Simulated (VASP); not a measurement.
A run of VASP 6.6.1 is set up as follows.

The input INCAR:

```
SYSTEM = Ti3NO2
PREC = Accurate
ENCUT = 600
EDIFF = 1E-6
ISMEAR = 0
SIGMA = 0.1
LREAL = .FALSE.
LASPH = .TRUE.
NELM = 120
ALGO = Normal
ISIF = 2
LWAVE = .FALSE.
LCHARG = .FALSE.
GGA = PE
NBANDS = 36
GGA_COMPAT = .FALSE.
```

Contents of KPOINTS:

```
Automatic mesh
0
G
  12 12 14
  0 0 0
```

POSCAR

```
Ti3NO2
1.0
    4.9488465231      0.0000000000      0.0000000000
   -2.4744232616      4.2858268085      0.0000000000
    0.0000000000      0.0000000000      2.7688654448
Ti N O
3 1 2
Direct
    0.0000000000      0.6735865544      0.0000000000
    0.6735865544      0.0000000000      0.0000000000
    0.3264134456      0.3264134456      0.0000000000
    0.0000000000      0.0000000000      0.5000000000
    0.6666666667      0.3333333333      0.5000000000
    0.3333333333      0.6666666667      0.5000000000
```

Potentials or basis: VASP PAW PBE potentials, release 64 (Ti_sv, N, O).

Command:

```sh
$ cat potpaw_PBE.64/Ti_sv/POTCAR potpaw_PBE.64/N/POTCAR potpaw_PBE.64/O/POTCAR > POTCAR
$ mpirun -np 1 vasp_std > vasp.out
```

Question: What does it give for the largest force?

Answer: 0.006 eV/Å.

Question: Predict the band gap on the k mesh.

Answer: Zero (an odd number of electrons rules out a gap without spin polarisation).

Question: What does it give for the pressure?

Answer: 0.3 GPa.

Stress tensor (GPa, compression positive):
```
0.29 0.00 0.00
0.00 0.29 0.00
0.00 0.00 0.40
```

Caveat: an odd number of electrons without spin polarisation forces a metal; a magnetic or distorted state may lie lower.

Cost: the PBE single point behind this (6 atoms in its input) took 8.1 min of wall time on one MPI rank of virtual AMD Turin. The host was shared, so the time is rough.
